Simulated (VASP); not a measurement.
Input of a VASP 6.6.1 run:

Contents of INCAR:

```
SYSTEM = Gd
ALGO = Normal
EDIFF = 1E-8
ENCUT = 520
GGA = PE
ISIF = 2
ISMEAR = -1
ISPIN = 2
LASPH = .TRUE.
LCHARG = .FALSE.
LEFG = .TRUE.
LMAXMIX = 6
LORBIT = 11
LREAL = .FALSE.
LWAVE = .FALSE.
MAGMOM = 7
NBANDS = 19
NELM = 150
PREC = Accurate
SIGMA = 0.05
```

KPOINTS

```
k-points
0
G
  13 13 13
  0 0 0
```

File POSCAR:

```
Gd
1.0
   -2.0229695821      2.0229695821      2.0229695821
    2.0229695821     -2.0229695821      2.0229695821
    2.0229695821      2.0229695821     -2.0229695821
Gd
1
Direct
    0.0000000000      0.0000000000      0.0000000000
```

Potentials or basis: VASP PAW PBE potentials, release 64 (Gd).

Run with:

```bash
$ cat potpaw_PBE.64/Gd/POTCAR > POTCAR
$ mpirun -np 1 vasp_std > vasp.out
```

(1) Predict the net moment.

(2) Estimate the pressure.

## Answers

(1) 7.65 μB per cell.

(2) 0.0 GPa.

Cost: the VASP run behind this took 2.8 min (wall time) on one MPI rank of Intel Xeon Platinum 8559C (Emerald Rapids). The host was shared with other jobs.
